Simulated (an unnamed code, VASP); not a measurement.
## One calculation of Cu, two programs

```
Cu
1.0
     0.00000    1.75898    1.75898
     1.75898    0.00000    1.75898
     1.75898    1.75898    0.00000
Cu
1
Cartesian
  0.0000 0.0000 0.0000
```

Alike in both runs: functional LDA; k mesh 20 × 20 × 20; occupations gaussian, width 0.1 eV; no spin polarisation.

The unnamed code relaxed the structure, and its values are those at the end. VASP's run is a single point on that final structure, the one shown.

|  | VASP | unnamed code |
| --- | --- | --- |
| version | VASP 6.6.1 | unnamed code |
| potentials or method | VASP PAW LDA potentials, release 64 (Cu), cutoff 520 eV | scalar-relativistic, plane waves, PAW |
| valence electrons in the cell | 11 | 19 |

```csv
,VASP,unnamed code,unnamed code less VASP
gap on the k mesh at the Fermi level (eV),none,none,-
pressure (GPa),0.9,0.0,-0.88
```

LDA's correlation is that of Perdew and Zunger in VASP and of Perdew and Wang (1992) in the unnamed code. A gap of «none» marks a metal or a gap that the smearing closes. VASP's potentials hold 11 valence electrons a cell and the unnamed code's 19, so a difference there can come from the potentials and not from the codes.

Cost of the runs:

- unnamed code: 5.3 s of wall time on 4 threads of an Arm Neoverse N1, started by `dft run input.yaml --threads 4 --pin off --max-ram 12288MiB --backend cpu --events-out ev --progress --plain --runs-dir out`.

Each run was timed once on a shared host, so it is rough. The unnamed code's time covers its whole relaxation, of 4 steps. The unnamed code was a development build.
